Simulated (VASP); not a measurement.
Here is a VASP 6.6.1 calculation.

Contents of INCAR:

```
SYSTEM = H10SO4
PREC = Accurate
ENCUT = 520
EDIFF = 1E-6
ISMEAR = -1
SIGMA = 0.05
LREAL = .FALSE.
LASPH = .TRUE.
NELM = 120
ALGO = Normal
ISIF = 2
LWAVE = .FALSE.
LCHARG = .TRUE.
GGA = PE
IVDW = 12
LELF = .TRUE.
LVHAR = .TRUE.
NBANDS = 33
GGA_COMPAT = .FALSE.
```

File KPOINTS:

```
regular mesh
0
G
  1 1 1
  0 0 0
```

File POSCAR:

```
H10SO4
1.0
    6.1622400000      0.0000000000      0.0000000000
    0.0000000000      6.1622400000      0.0000000000
    0.0000000000      0.0000000000      6.1622400000
O H S
4 10 1
Direct
    0.7772822870      0.2806447006      0.3472763151
    0.7425708833      0.8818221945      0.6581210729
    0.5287525315     -0.0080490211      1.0691079867
    0.4374383341      0.6073765384      0.5286713922
    0.7382380433      0.2134775666      0.4886047931
    0.6897978657      0.4062808329      0.3722023160
    0.6702757439      0.9381491146      0.7869703225
    0.6297547645      0.7674157449      0.6129426962
    0.5923657631      0.1320299112      1.1318449135
    0.3995624968      0.0642136626      1.0070039466
    0.3423592720      0.4884262865      0.6015669627
    0.3543841201      0.6290245106      0.3896148154
   -0.1013754739      0.5209307005      0.8963136781
   -0.0197006283      0.2154898219      0.8753959599
    0.0851800644      0.4032462222      0.8894655190
```

Potentials or basis: VASP PAW PBE potentials, release 64 (O, H, S).

Run with:

```sh
$ cat potpaw_PBE.64/O/POTCAR potpaw_PBE.64/H/POTCAR potpaw_PBE.64/S/POTCAR > POTCAR
$ mpirun -np 1 vasp_gam > vasp.out
```

Question: What does it give for the largest force?

Answer: 3.116 eV/Å.

Question: Estimate the pressure.

Answer: -1.3 GPa.

Question: What does it give for the dispersion energy per atom?

Answer: -0.029 eV.

Forces in eV/Å, atoms in the order of the input:
```
O   -0.325 -0.775  0.842
O   -0.866 -0.841 -0.371
O   -0.346  2.367 -0.114
O   -2.237 -2.043 -0.729
H    0.684 -0.927 -0.673
H   -0.498  1.590 -0.357
H    0.036  0.118  0.613
H    1.129  1.132  0.114
H    0.340 -1.569  0.245
H    0.048 -0.831  0.041
H    1.039  1.620 -0.543
H    0.807  0.169  1.076
H    0.315 -0.037 -0.132
H   -0.252 -0.490 -0.046
S    0.127  0.516  0.032
```

Caveat: the k points lie up to 1.02 Å⁻¹ apart, too coarse for converged energies, forces and pressures; the atoms stand as in a frame of molecular dynamics.

The PBE+D3(BJ) single point behind this (15 atoms in its input) needed 24 s of wall time on one MPI rank of Intel Xeon 8259CL. The host was shared, so the time is rough.
